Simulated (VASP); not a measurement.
# CsLiCr2Te2S3 (R32) in VASP: settings compared, part 2 of 2

VASP 6.6.1.

**3. Single point, LDA, collinear spin, ferromagnetic start**

This run uses another cell than the first one, of 24.93 Å³/atom.

Contents of INCAR:

```
SYSTEM = CsLiCr2Te2S3
  PREC = Accurate
  ENCUT = 520
  EDIFF = 1E-7
  ISMEAR = -1
  SIGMA = 0.05
  LREAL = .FALSE.
  LASPH = .TRUE.
  NELM = 150
  ALGO = Normal
  ISIF = 2
  LWAVE = .FALSE.
  LCHARG = .FALSE.
  ISPIN = 2
  MAGMOM = 0 0 3 3 0 0 0 0 0
  LORBIT = 11
  LMAXMIX = 4
  NBANDS = 47
```

Contents of KPOINTS:

```
regular mesh
0
G
  4 4 4
  0 0 0
```

Contents of POSCAR:

```
CsLiCr2Te2S3
1.0
    3.2324150844      1.8662342173      6.1994042980
   -3.2324150844      1.8662342173      6.1994042980
    0.0000000000     -3.7324729401      6.1994029417
Cs Li Cr Te S
1 1 2 2 3
Direct
    0.0000000000      0.0000000000      0.0000000000
    0.5000000000      0.5000000000      0.5000000000
    0.7947648729      0.7947648729      0.7947648729
    0.2052351271      0.2052351271      0.2052351271
    0.6662727234      0.6662727234      0.6662727234
    0.3337272766      0.3337272766      0.3337272766
    0.1302714982      0.8697285018      0.5000000000
    0.5000000000      0.1302714982      0.8697285018
    0.8697285018      0.5000000000      0.1302714982
```

Potentials or basis: VASP PAW LDA potentials, release 64 (Cs_sv, Li_sv, Cr_pv, Te, S).

Started as:

```
> cat potpaw_LDA.64/Cs_sv/POTCAR potpaw_LDA.64/Li_sv/POTCAR potpaw_LDA.64/Cr_pv/POTCAR potpaw_LDA.64/Te/POTCAR potpaw_LDA.64/S/POTCAR > POTCAR
> mpirun -np 1 vasp_std > vasp.out
```

OUTCAR:

```text
SYSTEM = CsLiCr2Te2S3
   PREC = Accurate
   ENCUT = 520
   EDIFF = 1E-7
   ISMEAR = -1
   LREAL = .FALSE.
   LASPH = .TRUE.
   NELM = 150
   ISIF = 2
   ISPIN = 2
   LORBIT = 11

 ion  position               nearest neighbor table
   1  0.000  0.000  0.000-
   2  0.500  0.500  0.500-   7 2.39   8 2.39   9 2.39   6 3.09   5 3.09
   3  0.795  0.795  0.795-   8 2.17   9 2.17   7 2.17   5 2.39
   4  0.205  0.205  0.205-   9 2.17   8 2.17   7 2.17   6 2.39
   5  0.666  0.666  0.666-   3 2.39   2 3.09
   6  0.334  0.334  0.334-   4 2.39   2 3.09
   7  0.130  0.870  0.500-   3 2.17   4 2.17   2 2.39
   8  0.500  0.130  0.870-   3 2.17   4 2.17   2 2.39
   9  0.870  0.500  0.130-   4 2.17   3 2.17   2 2.39

  LATTYP: Found a trigonal (rhomboedric) cell.
 ALAT       =     7.2362940157
 COS(alpha) =     0.6009274678

  Lattice vectors:

 A1 = (   3.2324150844,   1.8662342173,   6.1994042980)
 A2 = (  -3.2324150844,   1.8662342173,   6.1994042980)
 A3 = (   0.0000000000,  -3.7324729401,   6.1994029417)

Analysis of symmetry for initial positions (statically):
=====================================================================
 Subroutine PRICEL returns:
 Original cell was already a primitive cell.

 Routine SETGRP: Setting up the symmetry group for a
 trigonal (rhombohedral) supercell.

 Subroutine GETGRP returns: Found  6 space group operations
 (whereof  6 operations were pure point group operations)
 out of a pool of 12 trial point group operations.

The static configuration has the point symmetry D_3 .

Analysis of symmetry for dynamics (positions and initial velocities):
=====================================================================
 Subroutine PRICEL returns:
 Original cell was already a primitive cell.

 Routine SETGRP: Setting up the symmetry group for a
 trigonal (rhombohedral) supercell.

 Subroutine GETGRP returns: Found  6 space group operations
 (whereof  6 operations were pure point group operations)
 out of a pool of 12 trial point group operations.

The dynamic configuration has the point symmetry D_3 .

Analysis of structural, dynamic, and magnetic symmetry:
=====================================================================
 Subroutine PRICEL returns:
 Original cell was already a primitive cell.

 Routine SETGRP: Setting up the symmetry group for a
 trigonal (rhombohedral) supercell.

 Subroutine GETGRP returns: Found  6 space group operations
 (whereof  6 operations were pure point group operations)
 out of a pool of 12 trial point group operations.

The overall configuration has the point symmetry D_3 .

 Subroutine INISYM returns: Found  6 space group operations
 (whereof  6 operations are pure point group operations),
 and found     1 'primitive' translations

----------------------------------------------------------------------------------------

                                     Primitive cell

  volume of cell :     224.3855

  direct lattice vectors                    reciprocal lattice vectors
     3.232415084  1.866234217  6.199404298     0.154683104  0.089306319  0.053768633
    -3.232415084  1.866234217  6.199404298    -0.154683104  0.089306319  0.053768633
     0.000000000 -3.732472940  6.199402942     0.000000000 -0.178612677  0.053768568

  length of vectors
     7.236294016  7.236294016  7.236294016     0.186530285  0.186530285  0.186530285

  position of ions in fractional coordinates (direct lattice)
     0.000000000  0.000000000  0.000000000
[... 98 lines left out ...]
   IMIX   =      4    mixing-type and parameters
     AMIX     =   0.40;   BMIX     =  1.00
     AMIX_MAG =   1.60;   BMIX_MAG =  1.00
  volume/ion in A,a.u.               =      24.93       168.25
  Fermi-wavevector in a.u.,A,eV,Ry     =   1.088741  2.057422 16.127758  1.185357
  Thomas-Fermi vector in A             =   2.224929
   LORBIT       =     11    0 simple, 1 ext, 2 COOP (PROOUT), +10 PAW based schemes
   GGA     = CA    functional components
   LHFCALC =     F    Hartree Fock is set to
   AEXX    =    0.0000 exact exchange contribution
   IVDW    =     0    specifies the selected vdW correction
   LEPSILON=     F    determine dielectric tensor
   LRPA    =     F    only Hartree local field effects (RPA)
 spin polarized calculation
  energy-cutoff  :      520.00
  volume of cell :      224.39
 maximum number of plane-waves:      6054
 NGX is ok and might be reduce to    54

 number of electron      66.0000013 magnetization       3.9775668

 Free energy of the ion-electron system (eV)
  ---------------------------------------------------
  ext. energy  EPLUGINS =         0.00000000
  ---------------------------------------------------
  free energy    TOTEN  =       -50.58606679 eV

  energy without entropy =      -50.55337279  energy(sigma->0) =      -50.56971979

 E-fermi :   4.1566     XC(G=0):  -9.4467

 val. band max:        4.1558745076   @ k =   0.2500   0.2500   0.2500
 cond. band min:       4.1663578312   @ k =  -0.2500   0.2500   0.0000
 fundamental gap:      0.0104833236
 Fermi energy:         4.1565732371

 spin component 1

 k-point     1 :       0.0000    0.0000    0.0000
  band No.  band energies     occupation
      1     -40.9094      1.00000
      2     -39.6558      1.00000
      3     -39.6558      1.00000
      4     -39.6514      1.00000
      5     -39.6514      1.00000
      6     -39.5278      1.00000
[... 613 lines left out ...]
     44       8.6656      0.00000
     45       8.6656      0.00000
 Fermi energy:         4.1565732371

 spin component 2

 k-point     1 :       0.0000    0.0000    0.0000
  band No.  band energies     occupation
      1     -40.8961      1.00000
      2     -37.9303      1.00000
      3     -37.9291      1.00000
      4     -37.8068      1.00000
      5     -37.8068      1.00000
      6     -37.8015      1.00000
[... 613 lines left out ...]
     44       9.2615      0.00000
     45       9.4350      0.00000
 [bands above 45 left out]

------------------------ aborting loop because EDIFF is reached ----------------------------------------

  FORCE on cell =-STRESS in cart. coord.  units (eV):
  Direction    XX          YY          ZZ          XY          YZ          ZX
  --------------------------------------------------------------------------------------
  -------------------------------------------------------------------------------------
  Total       -0.0887841     -0.0887841     -0.1877355      0.0000000      0.0000000      0.0000000
  in kB       -0.6339438     -0.6339438     -1.3404858      0.0000000      0.0000002      0.0000000
  external PRESSURE =      -0.8694578 kB  Pullay stress =       0.0000000 kB

 VOLUME and BASIS-vectors are now :
 -----------------------------------------------------------------------------
  energy-cutoff  :      520.00
  volume of cell :      224.39
      direct lattice vectors                 reciprocal lattice vectors
     3.232415084  1.866234217  6.199404298     0.154683104  0.089306319  0.053768633
    -3.232415084  1.866234217  6.199404298    -0.154683104  0.089306319  0.053768633
     0.000000000 -3.732472940  6.199402942     0.000000000 -0.178612677  0.053768568

 POSITION                                       TOTAL-FORCE (eV/Angst)
 -----------------------------------------------------------------------------------
      0.00000      0.00000      0.00000         0.000000      0.000000     -0.000000
      0.00000     -0.00000      9.29911         0.000000      0.000000     -0.000000
      0.00000     -0.00000     14.78121         0.000000     -0.000000      0.004447
      0.00000     -0.00000      3.81701         0.000000      0.000000     -0.004447
      0.00000     -0.00000     12.39148         0.000000     -0.000000      0.021715
      0.00000     -0.00000      6.20673         0.000000      0.000000     -0.021715
     -2.39023     -0.00000      9.29911        -0.023490      0.000000     -0.000000
      1.19512     -2.07000      9.29911         0.011745     -0.020343     -0.000000
      1.19512      2.07000      9.29911         0.011745      0.020343      0.000000
 -----------------------------------------------------------------------------------
    total drift:                                0.000000     -0.000000      0.000000

  FREE ENERGIE OF THE ION-ELECTRON SYSTEM (eV)
  ---------------------------------------------------
  free  energy   TOTEN  =       -50.5860667888 eV

  energy  without entropy=      -50.5533727925  energy(sigma->0) =      -50.56971979

 total charge

# of ion       s       p       d       tot
------------------------------------------
    1        1.830   4.670   0.059   6.559
    2        2.017   0.065   0.000   2.082
    3        0.362   6.334   4.295  10.991
    4        0.362   6.334   4.295  10.991
    5        1.391   2.007   0.027   3.425
    6        1.391   2.007   0.027   3.425
    7        1.335   2.413   0.000   3.748
    8        1.335   2.413   0.000   3.748
    9        1.335   2.413   0.000   3.748
--------------------------------------------------
tot         11.356  28.657   8.703  48.716

 magnetization (x)

# of ion       s       p       d       tot
------------------------------------------
    1        0.001  -0.001   0.000   0.000
    2        0.003   0.003   0.000   0.006
    3        0.025   0.025   1.865   1.915
    4        0.025   0.025   1.865   1.915
    5       -0.002  -0.073   0.005  -0.071
    6       -0.002  -0.073   0.005  -0.071
    7       -0.001  -0.037   0.000  -0.037
    8       -0.001  -0.037   0.000  -0.037
    9       -0.001  -0.037   0.000  -0.037
--------------------------------------------------
tot          0.047  -0.204   3.739   3.582
```

Run time: 8.7 min. Hardware: 1 thread of Oxide Virtual Turin-like, shared host; peak memory 0.45 GiB.

Results:

```yaml
Free_energy: -50.5861 eV
Largest_force: 0.023 eV/Å
Band_gap_on_the_k_mesh: zero (filled and empty bands overlap)
Net_moment: 3.98 μB per cell
Site_moments: Cs +0.00; Li +0.01; Cr +1.92; Te -0.07; S -0.04 μB
Valence_electrons_inside_the_program's_atomic_spheres: Cs 6.56; Li 2.08; Cr 10.99; Te 3.42; S 3.75
```

Forces on the atoms (eV/Å):
```
Cs   0.000  0.000  0.000
Li   0.000  0.000  0.000
Cr   0.000  0.000  0.004
Cr   0.000  0.000 -0.004
Te   0.000  0.000  0.022
Te   0.000  0.000 -0.022
S   -0.023  0.000  0.000
S    0.012 -0.020  0.000
S    0.012  0.020  0.000
```

Levels at points of the mesh, in eV from the Fermi level:
Spin up:
```
           k point  band 31  band 32  band 33  band 34  band 35  band 36  band 37  band 38  band 39  band 40
(0.00, 0.00, 0.00)    -1.47    -0.42    -0.42    -0.15    -0.15    -0.04     0.28     0.28     1.99     1.99
(0.50, 0.00, 0.00)    -1.47    -1.07    -0.48    -0.13    -0.10     0.42     0.74     0.87     0.95     1.33
(0.50, 0.50, 0.00)    -0.95    -0.87    -0.70    -0.41    -0.02     0.15     0.23     0.51     0.92     1.24
(0.50, 0.50, 0.50)    -1.59    -1.22    -1.22    -0.57    -0.17    -0.17     0.90     0.90     0.92     1.88
```
Spin down:
| k point | band 29 | band 30 | band 31 | band 32 | band 33 | band 34 |
| --- | --- | --- | --- | --- | --- | --- |
| (0.00, 0.00, 0.00) | -1.61 | -0.27 | -0.27 | 0.25 | 0.25 | 0.62 |
| (0.50, 0.00, 0.00) | -1.63 | -1.16 | -0.94 | 0.24 | 0.73 | 0.74 |
| (0.50, 0.50, 0.00) | -1.91 | -0.87 | -0.39 | 0.31 | 0.34 | 0.57 |
| (0.50, 0.50, 0.50) | -1.89 | -0.88 | -0.88 | 0.13 | 0.13 | 0.47 |

Caveat: the cutoff is under 1.25 times the usual one of these potentials, so pressure, stress and relaxed cells hold a basis-set (Pulay) error; spin-orbit coupling is left out, which moves the levels of the heavy elements; the run started ferromagnetic, and an antiferromagnetic order may lie lower in energy. With open d or f shells a metallic result of LDA can be an artefact of self-interaction; +U or a hybrid may open a gap.
